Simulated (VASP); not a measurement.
# PtS2 (v_hb.a) in VASP: single point with PBE+D3(BJ)

Aim: the single point of PtS2 (v_hb.a) with PBE+D3(BJ).

Program: VASP 6.6.1. These are calculated values, not measurements. Logs are shortened: lines on timing, memory, paths and dates and some standing lists are left out, and cuts for length are marked.

**1. The cell of the first run**

The cell holds a slab with vacuum, 9 atoms: a = 6.411 Å, b = 6.411 Å, c = 20.660 Å, α = 90.00°, β = 90.00°, γ = 120.00°.

**2. Single point, PBE+D3(BJ)**

File INCAR:

```
PREC = Accurate ; ENCUT = 400
EDIFF = 1E-6 ; ISMEAR = 0
SIGMA = 0.04 ; LREAL = F
LASPH = T ; NELM = 120
ALGO = Normal ; ISIF = 2
LWAVE = F ; LCHARG = F
LDIPOL = T ; IDIPOL = 3
DIPOL = 0.5 0.5 0.421 ; GGA = PE
IVDW = 12 ; NBANDS = 43
GGA_COMPAT = F ; NELMDL = -8
```

File KPOINTS:

```
regular mesh
0
Gamma
  6 6 1
```

File POSCAR:

```
PtS2
1.0
    0.0000000300      6.4112814759      0.0000000000
   -5.5523326439     -3.2056407120      0.0000000000
    0.0000000000      0.0000000000     20.6600000000
S Pt
6 3
Direct
    0.6666670000      0.6666670000      0.3657088299
    0.3309648925      0.9998403434      0.3657101269
    0.9978258838      0.3309555025      0.3657098420
    0.3331233766      0.3346584831      0.4771786001
    0.9993284414      0.6644798631      0.4771911180
    0.6629482745      0.9982963502      0.4771901408
    0.3318108938      0.6658169263      0.4210253205
   -0.0015277601     -0.0008493623      0.4221666462
    0.6651388733      0.3324795079      0.4214784586
```

Potentials or basis: VASP PAW PBE potentials, release 64 (S, Pt).

On the command line:

```
cat potpaw_PBE.64/S/POTCAR potpaw_PBE.64/Pt/POTCAR > POTCAR
mpirun -np 1 vasp_std > vasp.out
```

OUTCAR:

```text
PREC = Accurate
   ENCUT = 400
   EDIFF = 1E-6
   ISMEAR = 0
   LREAL = F
   LASPH = T
   NELM = 120
   ISIF = 2
   GGA = PE
   IVDW = 12
   NELMDL = -8
 IVDW          = 12

 ion  position               nearest neighbor table
   1  0.667  0.667  0.366-   8 2.43   9 2.43   7 2.43
   2  0.331  1.000  0.366-   8 2.43   9 2.43   7 2.43
   3  0.998  0.331  0.366-   8 2.43   9 2.43   7 2.43
   4  0.333  0.335  0.477-   7 2.42   9 2.43   8 2.43
   5  0.999  0.664  0.477-   7 2.42   9 2.43   8 2.43
   6  0.663  0.998  0.477-   7 2.42   9 2.43   8 2.43
   7  0.332  0.666  0.421-   4 2.42   6 2.42   5 2.42   3 2.43   1 2.43   2 2.43
   8  0.998  0.999  0.422-   3 2.43   1 2.43   2 2.43   4 2.43   6 2.43   5 2.43
   9  0.665  0.332  0.421-   4 2.43   6 2.43   5 2.43   2 2.43   1 2.43   3 2.43

  LATTYP: Found a hexagonal cell.
 ALAT       =     6.4112814759
 C/A-ratio  =     3.2224446981

  Lattice vectors:

 A1 = (   0.0000000300,   6.4112814759,   0.0000000000)
 A2 = (  -5.5523326439,  -3.2056407120,   0.0000000000)
 A3 = (   0.0000000000,   0.0000000000,  20.6600000000)

Analysis of symmetry for initial positions (statically):
=====================================================================
 Subroutine PRICEL returns:
 Original cell was already a primitive cell.

 Routine SETGRP: Setting up the symmetry group for a
 hexagonal supercell.

 Subroutine GETGRP returns: Found  1 space group operations
 (whereof  1 operations were pure point group operations)
 out of a pool of 24 trial point group operations.

The static configuration has the point symmetry C_1 .

Analysis of symmetry for dynamics (positions and initial velocities):
=====================================================================
 Subroutine PRICEL returns:
 Original cell was already a primitive cell.

 Routine SETGRP: Setting up the symmetry group for a
 hexagonal supercell.

 Subroutine GETGRP returns: Found  1 space group operations
 (whereof  1 operations were pure point group operations)
 out of a pool of 24 trial point group operations.

The dynamic configuration has the point symmetry C_1 .

 Subroutine INISYM returns: Found  1 space group operations
 (whereof  1 operations are pure point group operations),
 and found     1 'primitive' translations

----------------------------------------------------------------------------------------

                                     Primitive cell

  volume of cell :     735.4457

  direct lattice vectors                    reciprocal lattice vectors
     0.000000030  6.411281476  0.000000000    -0.090052241  0.155975058  0.000000000
    -5.552332644 -3.205640712  0.000000000    -0.180104483  0.000000001  0.000000000
     0.000000000  0.000000000 20.660000000     0.000000000  0.000000000  0.048402711

  length of vectors
     6.411281476  6.411281476 20.660000000     0.180104483  0.180104483  0.048402711

  position of ions in fractional coordinates (direct lattice)
     0.666667000  0.666667000  0.365708830
     0.330964892  0.999840343  0.365710127
     0.997825884  0.330955502  0.365709842
     0.333123377  0.334658483  0.477178600
     0.999328441  0.664479863  0.477191118
     0.662948275  0.998296350  0.477190141
     0.331810894  0.665816926  0.421025321
     0.998472240  0.999150638  0.422166646
     0.665138873  0.332479508  0.421478459

  ion indices of the primitive-cell ions
   primitive index   ion index
                 1           1
                 2           2
                 3           3
                 4           4
                 5           5
                 6           6
                 7           7
                 8           8
                 9           9

----------------------------------------------------------------------------------------

 KPOINTS: regular mesh

Automatic generation of k-mesh.
 Grid dimensions read from file:
 generate k-points for:    6    6    1

 Generating k-lattice:

  Cartesian coordinates                     Fractional coordinates (reciprocal lattice)
    -0.015008707  0.025995843  0.000000000     0.166666667  0.000000000  0.000000000
    -0.030017414  0.000000000  0.000000000     0.000000000  0.166666667  0.000000000
     0.000000000  0.000000000  0.048402711     0.000000000  0.000000000  1.000000000

  Length of vectors
     0.030017414  0.030017414  0.048402711

  Shift w.r.t. Gamma in fractional coordinates (k-lattice)
     0.000000000  0.000000000  0.000000000

 Subroutine IBZKPT returns following result:
 ===========================================

 Found     20 irreducible k-points:

 Following reciprocal coordinates:
            Coordinates               Weight
  0.000000  0.000000  0.000000      1.000000
  0.166667 -0.000000  0.000000      2.000000
  0.000000  0.166667  0.000000      2.000000
 -0.166667  0.166667  0.000000      2.000000
  0.333333 -0.000000  0.000000      2.000000
 -0.000000  0.333333  0.000000      2.000000
[... 12 lines left out ...]
  0.500000 -0.166667  0.000000      2.000000
  0.333333  0.333333  0.000000      2.000000
   k-points           NKPTS =     20   k-points in BZ     NKDIM =     20   number of bands    NBANDS=     43
   number of dos      NEDOS =    301   number of ions     NIONS =      9
   total plane-waves  NPLWV = 246960
   dimension x,y,z NGX =    42 NGY =   42 NGZ =  140
   dimension x,y,z NGXF=    84 NGYF=   84 NGZF=  280
   ions per type =               6   3
   NGX,Y,Z   is equivalent  to a cutoff of  10.89, 10.89, 11.27 a.u.
   NGXF,Y,Z  is equivalent  to a cutoff of  21.78, 21.78, 22.53 a.u.
 SYSTEM =  unknown system
   PREC   = accura    normal or accurate (medium, high low for compatibility)
   ISTART =      0    job   : 0-new  1-cont  2-samecut
   ICHARG =      2    charge: 1-file 2-atom 10-const
   ISPIN  =      1    spin polarized calculation?
   LNONCOLLINEAR =      F non collinear calculations
   LSORBIT =      F    spin-orbit coupling
   LASPH  =      T    aspherical Exc in radial PAW
   ENCUT  =  400.0 eV  29.40 Ry    5.42 a.u.  10.46 10.46 33.69*2*pi/ulx,y,z
   NELM   =    120;   NELMIN=  2; NELMDL= -8     # of ELM steps
   EDIFF  = 0.1E-05   stopping-criterion for ELM
   LREAL  =      F    real-space projection
   EDIFFG = 0.1E-04   stopping-criterion for IOM
   NSW    =      0    number of steps for IOM
   IBRION =     -1    ionic relax: 0-MD 1-quasi-New 2-CG
   NFREE  =      0    steps in history (QN), initial steepest desc. (CG)
   ISIF   =      2    stress and relaxation
   ISYM   =      2    0-nonsym 1-usesym 2-fastsym
   POTIM  = 0.5000    time-step for ionic-motion
   TEBEG  =    0.0;   TEEND  =   0.0 temperature during run
   PSTRESS=    0.0 pullay stress
   NELECT =      66.0000    total number of electrons
   NUPDOWN=      -1.0000    fix difference up-down
   EMIN   =  10.00;   EMAX   =-10.00  energy-range for DOS
   EFERMI =   0.00;   METHOD = LEGACY
   ISMEAR =     0;   SIGMA  =   0.04  broadening in eV -4-tet -1-fermi 0-gaus
   EFERMI_NEDOS =   21; number of points for ismear=-14 and -15
   IALGO  =     38    algorithm
   IMIX   =      4    mixing-type and parameters
     AMIX     =   0.40;   BMIX     =  1.00
     AMIX_MAG =   1.60;   BMIX_MAG =  1.00
  volume/ion in A,a.u.               =      81.72       551.45
  Fermi-wavevector in a.u.,A,eV,Ry     =   0.732947  1.385069  7.309204  0.537211
  Thomas-Fermi vector in A             =   1.825535
   LORBIT       =      0    0 simple, 1 ext, 2 COOP (PROOUT), +10 PAW based schemes
   GGA     = PE    functional components
   LHFCALC =     F    Hartree Fock is set to
   AEXX    =    0.0000 exact exchange contribution
   IVDW    =    12    specifies the selected vdW correction
   LEPSILON=     F    determine dielectric tensor
   LRPA    =     F    only Hartree local field effects (RPA)
 non-spin polarized calculation
 Gauss-broadening in eV      SIGMA  =   0.04
  energy-cutoff  :      400.00
  volume of cell :      735.45
 maximum number of plane-waves:     13459
 NGX is ok and might be reduce to    42
   NGX = 21   NGY = 21   NGZ = 67

 dipolmoment           0.000000      0.000000     -0.000275 electrons x Angstroem

 number of electron      66.0000027 magnetization

 dipolmoment           0.000000      0.000000      0.000304 electrons x Angstroem

 Free energy of the ion-electron system (eV)
  ---------------------------------------------------
  ext. energy  EPLUGINS =         0.00000000
  ---------------------------------------------------
  free energy    TOTEN  =       -46.08309767 eV

  energy without entropy =      -46.08309767  energy(sigma->0) =      -46.08309767

 E-fermi :  -3.3189     XC(G=0):  -2.9999

 val. band max:       -3.5204759661   @ k =  -0.0000   0.5000   0.0000
 cond. band min:      -1.9814253628   @ k =   0.5000   0.3333   0.0000
 fundamental gap:      1.5390506032
 Fermi energy:        -3.3188763103

 k-point     1 :       0.0000    0.0000    0.0000
  band No.  band energies     occupation
      1     -17.4527      2.00000
      2     -15.6845      2.00000
      3     -15.6839      2.00000
      4     -15.6753      2.00000
      5     -15.6752      2.00000
      6     -15.1119      2.00000
[... 35 lines left out ...]
     42       2.5565      0.00000
     43       2.7893      0.00000

 k-point     2 :       0.1667   -0.0000    0.0000
  band No.  band energies     occupation
      1     -17.3502      2.00000
      2     -15.8182      2.00000
      3     -15.7274      2.00000
      4     -15.6917      2.00000
      5     -15.6311      2.00000
      6     -15.1536      2.00000
[... 35 lines left out ...]
     42       2.8479      0.00000
     43       2.9369      0.00000

 k-point     3 :       0.0000    0.1667    0.0000
  band No.  band energies     occupation
      1     -17.3502      2.00000
      2     -15.8182      2.00000
      3     -15.7274      2.00000
      4     -15.6917      2.00000
      5     -15.6311      2.00000
      6     -15.1536      2.00000
[... 35 lines left out ...]
     42       2.8516      0.00000
     43       2.9363      0.00000

 k-point     4 :      -0.1667    0.1667    0.0000
  band No.  band energies     occupation
      1     -17.3502      2.00000
      2     -15.8182      2.00000
      3     -15.7273      2.00000
      4     -15.6918      2.00000
      5     -15.6311      2.00000
      6     -15.1536      2.00000
[... 679 lines left out ...]
     42       2.4578      0.00000
     43       3.0511      0.00000

 k-point    19 :       0.5000   -0.1667    0.0000
  band No.  band energies     occupation
      1     -16.7953      2.00000
      2     -16.3540      2.00000
      3     -16.0508      2.00000
      4     -15.5962      2.00000
      5     -15.4910      2.00000
      6     -15.3547      2.00000
[... 35 lines left out ...]
     42       2.4578      0.00000
     43       3.0510      0.00000

 k-point    20 :       0.3333    0.3333    0.0000
  band No.  band energies     occupation
      1     -16.4273      2.00000
      2     -16.4247      2.00000
      3     -16.4182      2.00000
      4     -15.4767      2.00000
      5     -15.4733      2.00000
      6     -15.4722      2.00000
[... 35 lines left out ...]
     42       1.9892      0.00000
     43       3.5550      0.00000

------------------------ aborting loop because EDIFF is reached ----------------------------------------

 vacuum level on the upper side and lower side of the slab       (xc-potential included)        -0.148        -0.152

 Edisp (eV)   -2.29627

 E8    (eV) :    -0.9886

  FORCE on cell =-STRESS in cart. coord.  units (eV):
  Direction    XX          YY          ZZ          XY          YZ          ZX
  --------------------------------------------------------------------------------------
  -------------------------------------------------------------------------------------
  Total     -10.16798   -10.17044    -0.08056    -0.00072     0.00297    -0.00165
  in kB     -22.15106   -22.15643    -0.17549    -0.00157     0.00647    -0.00359
  external pressure =      -14.83 kB  Pullay stress =        0.00 kB

 VOLUME and BASIS-vectors are now :
 -----------------------------------------------------------------------------
  energy-cutoff  :      400.00
  volume of cell :      735.45
      direct lattice vectors                 reciprocal lattice vectors
     0.000000030  6.411281476  0.000000000    -0.090052241  0.155975058  0.000000000
    -5.552332644 -3.205640712  0.000000000    -0.180104483  0.000000001  0.000000000
     0.000000000  0.000000000 20.660000000     0.000000000  0.000000000  0.048402711

 POSITION                                       TOTAL-FORCE (eV/Angst)
 -----------------------------------------------------------------------------------
     -3.70156      2.13709      7.55554        -0.001166     -0.006241      0.019113
     -5.55145     -1.08322      7.55557         0.007036      0.002154      0.018925
     -1.83758      5.33642      7.55557        -0.005018      0.002441      0.018965
     -1.85814      1.06295      9.85851         0.053047     -0.007449      0.022092
     -3.68941      4.27689      9.85877        -0.033983     -0.042473      0.019753
     -5.54287      1.05017      9.85875        -0.019629      0.050828      0.019949
     -3.69684     -0.00704      8.69838        -0.000330     -0.000329      0.015343
     -5.54762      3.19857      8.72196         0.000672      0.000375     -0.105474
     -1.84604      3.19858      8.70774        -0.000629      0.000694     -0.028668
 -----------------------------------------------------------------------------------
    total drift:                               -0.000533      0.000799     -0.000150

  FREE ENERGIE OF THE ION-ELECTRON SYSTEM (eV)
  ---------------------------------------------------
  free  energy   TOTEN  =       -48.3793669849 eV

  energy  without entropy=      -48.3793669849  energy(sigma->0) =      -48.37936698

 vacuum level on the upper side and lower side of the slab         2.645         2.640
```

Run time: 15 min. Hardware: 1 thread of Intel Xeon Platinum 8259CL at 2.50GHz (Skylake/Cascade Lake), shared host; peak memory 0.71 GiB.

Results:

| Quantity | Value |
| --- | --- |
| Free energy | -48.3794 eV |
| Largest force | 0.105 eV/Å |
| Band gap on the k mesh | 1.54 eV |
| Dispersion energy per atom | -0.255 eV |

Forces on the atoms (eV/Å):
```
S   -0.001 -0.006  0.019
S    0.007  0.002  0.019
S   -0.005  0.002  0.019
S    0.053 -0.007  0.022
S   -0.034 -0.042  0.020
S   -0.020  0.051  0.020
Pt   0.000  0.000  0.015
Pt   0.001  0.000 -0.105
Pt  -0.001  0.001 -0.029
```

Caveat: spin-orbit coupling is left out, which moves the levels of the heavy elements.
